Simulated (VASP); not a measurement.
Set up this calculation in VASP 6.6.1, as the native input.

| Property | Result |
| --- | --- |
| Task | electric field gradients |
| Functional | PBE |
| Potentials or basis | VASP PAW PBE potentials, release 64 (Ba_sv, Ti_sv, O_h) |
| Cutoff | 1000 eV |
| k mesh | 8 × 8 × 8 |
| Occupations | gaussian, width 0.01 eV |
| Spin | no spin polarisation |
| Dipole correction | no |
| Further INCAR settings | ALGO = Normal; EDIFF = 1e-08; NBANDS = 28 |

The structure of BaTiO3 lies in POSCAR:

```
BaTiO3
1.0
    3.9715402874      0.0000000000      0.0000000000
    0.0000000000      2.8910421960      2.9165474356
    0.0000000000     -2.8910421960      2.9165474356
Ba Ti O
1 1 3
Direct
    0.0000000000      0.0117485423      0.0117485423
    0.5000000000      0.5279831316      0.5279831316
    0.0000000000      0.4873187740      0.4873187740
    0.5000000000      0.4933725716      0.9764569805
    0.5000000000      0.9764569805      0.4933725716
```

The input as run:

INCAR

```
ALGO = Normal ; EDIFF = 1E-8
ENCUT = 1000 ; GGA = PE
GGA_COMPAT = F ; ISIF = 2
ISMEAR = 0 ; LASPH = T
LCHARG = F ; LEFG = T
LREAL = F ; LWAVE = F
NBANDS = 28 ; NELM = 120
PREC = Accurate ; SIGMA = 0.01
```

KPOINTS

```
k-points
0
Gamma
  8 8 8
```

Potentials or basis: VASP PAW PBE potentials, release 64 (Ba_sv, Ti_sv, O_h).

Run with:

```sh
$ cat potpaw_PBE.64/Ba_sv/POTCAR potpaw_PBE.64/Ti_sv/POTCAR potpaw_PBE.64/O_h/POTCAR > POTCAR
$ mpirun -np 1 vasp_std > vasp.out
```

Results of the run:

```json
{"Pressure": "1.6 GPa", "Largest force": "0.048 eV/Å", "Band gap on the k mesh": "2.35 eV (least direct gap 2.90 eV)", "Largest electric field gradient by atom": "Ba +10.4; Ti +18.8; O +28.2, +17.8 (each value once) V/Å²"}
```

Caveat: without QUAD_EFG the Cq values of the log hold for a quadrupole moment of 1 mb, not for the nuclei; spin-orbit coupling is left out, which moves the levels of the heavy elements.

It took 13 min on 1 thread of Intel(R) Xeon(R) Platinum 8259CL CPU @ 2.50GHz (Skylake/Cascade Lake), with other jobs on the host, peak memory 0.64 GiB.
